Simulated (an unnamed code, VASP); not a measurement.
## One calculation of HfTi3O8, two programs

INCAR

```
PREC = Accurate
ENCUT = 600
EDIFF = 1E-6
ISMEAR = 0
SIGMA = 0.1
LREAL = F
LASPH = T
NELM = 120
ALGO = Normal
ISIF = 2
LWAVE = F
LCHARG = F
GGA = PE
NBANDS = 59
GGA_COMPAT = F
```

File KPOINTS:

```
regular mesh
0
Gamma
  4 4 2
```

The input POSCAR:

```
HfTi3O8
1.0
    3.4480682974      0.0000000000      0.0000000000
    0.0000000000      3.4480682974      0.0000000000
    0.0000000000      0.0000000000     10.5872975156
Hf Ti O
1 3 8
Direct
    0.5000000000      0.5000000000      0.5000000000
    0.5000000000      0.5000000000      0.0000000000
    0.0000000000      0.0000000000      0.7539288917
    0.0000000000      0.0000000000      0.2460711083
    0.0000000000      0.5000000000      0.0791194228
    0.0000000000      0.5000000000      0.5936886248
    0.5000000000      0.0000000000      0.1662882960
    0.5000000000      0.0000000000      0.6729264641
    0.5000000000      0.0000000000      0.9208805772
    0.5000000000      0.0000000000      0.4063113752
    0.0000000000      0.5000000000      0.8337117040
    0.0000000000      0.5000000000      0.3270735359
```

Input for the unnamed code:

```yaml
crystal:
  lattice:
    - [3.4480682974, 0.0, 0.0]
    - [0.0, 3.4480682974, 0.0]
    - [0.0, 0.0, 10.5872975156]
  atoms:
    - { symbol: Hf, position: [0.5, 0.5, 0.5] }
    - { symbol: Ti, position: [0.5, 0.5, 0.0] }
    - { symbol: Ti, position: [0.0, 0.0, 0.7539288917] }
    - { symbol: Ti, position: [0.0, 0.0, 0.2460711083] }
    - { symbol: O, position: [0.0, 0.5, 0.0791194228] }
    - { symbol: O, position: [0.0, 0.5, 0.5936886248] }
    - { symbol: O, position: [0.5, 0.0, 0.166288296] }
    - { symbol: O, position: [0.5, 0.0, 0.6729264641] }
    - { symbol: O, position: [0.5, 0.0, 0.9208805772] }
    - { symbol: O, position: [0.5, 0.0, 0.4063113752] }
    - { symbol: O, position: [0.0, 0.5, 0.833711704] }
    - { symbol: O, position: [0.0, 0.5, 0.3270735359] }
basis:
  ecutwfc: 420
kpoints:
  mp_grid: { grid: [4, 4, 2] }
hamiltonian:
  xc: pbe
scf:
  occupations: { method: gaussian, width: 0.1 }
  lower_state_search: "off"
output:
  forces: true
  stress: true
  eigenvalues: true
```

Alike in both runs: task single point; functional PBE; k mesh 4 × 4 × 2; occupations gaussian, width 0.1 eV; no spin polarisation.

|  | VASP | unnamed code |
| --- | --- | --- |
| version | VASP 6.6.1 | unnamed code |
| potentials or method | VASP PAW PBE potentials, release 64 (Hf_pv, Ti_sv, O) | scalar-relativistic, plane waves, PAW |
| plane-wave cutoff (eV) | 600 | 420 |
| valence electrons in the cell | 94 | 110 |

The unnamed code gave:

* gap on the k mesh at the Fermi level (eV): 2.42
* least direct gap on the mesh (eV): 2.42
* pressure (GPa): 0.0
* traceless stress, the component that is largest in VASP (GPa): -0.01
* rms of the force components (eV/Å): 0.005

Problem. Estimate VASP's values.

Solution. gap on the k mesh at the Fermi level (eV): 2.40; least direct gap on the mesh (eV): 2.40; pressure (GPa): -0.5; traceless stress, the component that is largest in VASP (GPa): -0.34; rms of the force components (eV/Å): 0.046.

Atom by atom the forces differ by 0.049 eV/Å (rms over components). VASP's potentials hold 94 valence electrons a cell and the unnamed code's 110, so a difference there can come from the potentials and not from the codes.

The k mesh is coarse, so the values compare programs but aren't converged. Spin-orbit coupling is off throughout.

Run times:

- unnamed code: 4.6 s of wall time on 4 threads of an Intel Xeon at 2.5 GHz (Skylake/Cascade Lake), started by `dft run input.yaml --threads 4 --pin off --max-ram 8192MiB --backend cpu --events-out ev --progress --plain --runs-dir out`.

Each run was timed once on a shared host, so it is rough. A run may also have computed things that aren't shown. The unnamed code was a development build. These times show the scale of the cost.
